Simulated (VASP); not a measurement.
A run of VASP 6.6.1 is set up as follows.

POSCAR

```
NaH
1.0
    0.0000000000      2.3975116427      2.3975116427
    2.3975116427      0.0000000000      2.3975116427
    2.3975116427      2.3975116427      0.0000000000
Na H
1 1
Direct
    0.0000000000      0.0000000000      0.0000000000
    0.5000000000      0.5000000000      0.5000000000
```

INCAR.step1

```
SYSTEM = NaH
  PREC = Accurate
  ENCUT = 500
  EDIFF = 1E-5
  ISMEAR = 0
  SIGMA = 0.02
  LREAL = .FALSE.
  LASPH = .TRUE.
  NELM = 60
  ALGO = Normal
  ISIF = 2
  LWAVE = .TRUE.
  LCHARG = .FALSE.
  GGA = PE
```

INCAR.step2

```
SYSTEM = NaH
  PREC = Accurate
  ENCUT = 500
  EDIFF = 1E-8
  ISMEAR = 0
  SIGMA = 0.01
  LREAL = .FALSE.
  LASPH = .TRUE.
  NELM = 60
  ALGO = Normal
  LWAVE = .TRUE.
  LCHARG = .FALSE.
  GGA = PE
  LHFCALC = .TRUE.
  HFSCREEN = 0.2
  PRECFOCK = Normal
  ISTART = 1
```

Contents of INCAR.step3:

```
SYSTEM = NaH
  PREC = Accurate
  ENCUT = 500
  EDIFF = 1E-8
  ISMEAR = 0
  SIGMA = 0.01
  LREAL = .FALSE.
  LASPH = .TRUE.
  NELM = 1
  ALGO = Exact
  LWAVE = .TRUE.
  LCHARG = .FALSE.
  GGA = PE
  LHFCALC = .TRUE.
  HFSCREEN = 0.2
  PRECFOCK = Normal
  ISTART = 1
  NBANDS = 125
  LOPTICS = .TRUE.
```

INCAR.step4

```
SYSTEM = NaH
  PREC = Accurate
  ENCUT = 500
  EDIFF = 1E-8
  ISMEAR = 0
  SIGMA = 0.01
  LREAL = .FALSE.
  LASPH = .TRUE.
  ALGO = EVGW0
  LWAVE = .FALSE.
  LCHARG = .FALSE.
  GGA = PE
  LHFCALC = .TRUE.
  HFSCREEN = 0.2
  PRECFOCK = Fast
  ISTART = 1
  NELMGW = 1
  NBANDS = 125
  ENCUTGW = 150.0
  NOMEGA = 96
  NBANDSGW = 13
  OMEGAMAX = 30
```

Contents of KPOINTS:

```
Automatic mesh
0
G
  4 4 4
  0 0 0
```

Potentials or basis: VASP PAW PBE potentials, release 64 (Na_sv_GW, H_GW).

Command:

```sh
$ cat potpaw_PBE.64/Na_sv_GW/POTCAR potpaw_PBE.64/H_GW/POTCAR > POTCAR
$ cp INCAR.step1 INCAR
$ mpirun -np 1 vasp_std > vasp.out
$ cp INCAR.step2 INCAR
$ mpirun -np 1 vasp_std > vasp.out
$ cp INCAR.step3 INCAR
$ mpirun -np 1 vasp_std > vasp.out
$ cp INCAR.step4 INCAR
$ mpirun -np 1 vasp_std > vasp.out
```

(1) Estimate the quasiparticle gap.

(2) Estimate the least direct quasiparticle gap.

(3) Estimate the least direct gap of the starting levels on the mesh.

(4) What does it give for the band gap of the starting levels on the mesh?

## Answers

(1) 6.78 eV.

(2) 7.74 eV.

(3) 5.87 eV.

(4) 4.90 eV.

Caveat: the k points lie up to 0.57 Å⁻¹ apart; bands, screening cutoff and mesh are small and nothing is extrapolated, so the quasiparticle values aren't converged.

Cost: the VASP run behind this (2 atoms in its input) needed 26 min on one MPI rank of Intel Xeon 8259CL. The host was shared with other jobs.
